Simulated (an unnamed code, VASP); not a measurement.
# Ta4Ga in VASP and in the unnamed code

INCAR

```
SYSTEM = Ta4Ga
PREC = Accurate
ENCUT = 600
EDIFF = 1E-6
ISMEAR = 0
SIGMA = 0.1
LREAL = .False.
LASPH = .True.
NELM = 100
ALGO = Normal
ISIF = 3
LWAVE = .False.
LCHARG = .False.
GGA = PE
IBRION = 2
NSW = 90
EDIFFG = -0.04
```

The input KPOINTS:

```
Automatic mesh
0
Gamma
  4 4 4
  0 0 0
```

The input POSCAR:

```
Ta4Ga
1.0
   -2.7555420500      2.7555420500      2.7555420500
    2.7555420500     -2.7555420500      2.7555420500
    2.7555420500      2.7555420500     -2.7555420500
Ta Ga
4 1
Direct
    0.0000000000      0.0000000000      0.5000000000
    0.0000000000      0.5000000000      0.0000000000
    0.5000000000      0.0000000000      0.0000000000
    0.5000000000      0.5000000000      0.5000000000
    0.0000000000      0.0000000000      0.0000000000
```

Input for the unnamed code:

```yaml
crystal:
  lattice:
    - [-2.75554205, 2.75554205, 2.75554205]
    - [2.75554205, -2.75554205, 2.75554205]
    - [2.75554205, 2.75554205, -2.75554205]
  atoms:
    - { symbol: Ta, position: [0.0, 0.0, 0.5] }
    - { symbol: Ta, position: [0.0, 0.5, 0.0] }
    - { symbol: Ta, position: [0.5, 0.0, 0.0] }
    - { symbol: Ta, position: [0.5, 0.5, 0.5] }
    - { symbol: Ga, position: [0.0, 0.0, 0.0] }
basis:
  ecutwfc: 420
kpoints:
  mp_grid: { grid: [4, 4, 4] }
hamiltonian:
  xc: pbe
scf:
  occupations: { method: gaussian, width: 0.1 }
  lower_state_search: "off"
output:
  forces: true
  stress: true
  eigenvalues: true
relax:
  adjacent_minimum: "off"
  f_tol: 0.04
  max_steps: 70
  cell: { stress_tol: 0.4 }
```

Change from the starting cell: species swapped into the MnGa4 type (Im-3m, No. 229).

Alike in both runs: task relaxation of cell and atoms; functional PBE; k mesh 4 × 4 × 4; occupations gaussian, width 0.1 eV; no spin polarisation.

|  | VASP | unnamed code |
| --- | --- | --- |
| version | VASP 6.6.1 | unnamed code |
| potentials or method | VASP PAW PBE potentials, release 64 (Ta_pv, Ga_d), cutoff 600 eV | scalar-relativistic, plane waves, PAW |
| valence electrons in the cell | 57 | 65 |

The unnamed code gave:

```
gap on the k mesh at the Fermi level, each at its own relaxed structure (eV) : none
relaxed volume (Å³/atom)                                                     : 20.77
relaxed cell length with the largest relative difference (Å)                 : 5.128
```

Problem. Which values does VASP return?

Solution. gap on the k mesh at the Fermi level, each at its own relaxed structure (eV): none; relaxed volume (Å³/atom): 20.77; relaxed cell length with the largest relative difference (Å): 5.129.

A gap of «none» marks a metal or a gap that the smearing closes. VASP's potentials hold 57 valence electrons a cell and the unnamed code's 65, so a difference there can come from the potentials and not from the codes.

The k mesh is coarse, so the values compare programs but aren't converged. Spin-orbit coupling is off throughout. Noted on VASP's run: the volume moved by over 15 %.

Time and hardware:

- unnamed code: 4.8 s of wall time on 1 thread of an Intel Xeon 6975P-C (Granite Rapids), started by `dft run input.yaml --threads 1 --pin off --max-ram 2560MiB --backend cpu --events-out ev --progress --plain --runs-dir out`.

Each run was timed once on a host shared with other jobs, which can slow it. The unnamed code's time covers its whole relaxation, of 5 steps. The unnamed code was a development build. These times show the scale of the cost.
